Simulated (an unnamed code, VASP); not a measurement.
**Ru: VASP beside the unnamed code**

```
Ru
1.0
     0.00000    1.87933    1.87933
     1.87933    0.00000    1.87933
     1.87933    1.87933    0.00000
Ru
1
Direct
  0.00000 0.00000 0.00000
```

Alike in both runs: task single point; functional r2SCAN; k mesh 18 × 18 × 18; occupations gaussian, width 0.05 eV; no spin polarisation.

|  | VASP | unnamed code |
| --- | --- | --- |
| version | VASP 6.6.1 | unnamed code |
| potentials or method | VASP PAW PBE potentials, release 64 (Ru_sv) | scalar-relativistic, plane waves, PAW |
| plane-wave cutoff (eV) | 620 | 600 |
| valence electrons in the cell | 16 | 16 |

The unnamed code gave:

```
gap on the k mesh at the Fermi level (eV) : none
pressure (GPa)                            : 7.1
```

Question: Estimate VASP's values.

Answer: gap on the k mesh at the Fermi level (eV): none; pressure (GPa): 7.3.

VASP's potentials were made for PBE, not for r2SCAN. A gap of «none» marks a metal or a gap that the smearing closes. The functional is the same, so the differences come from potentials, cutoffs and numerics.
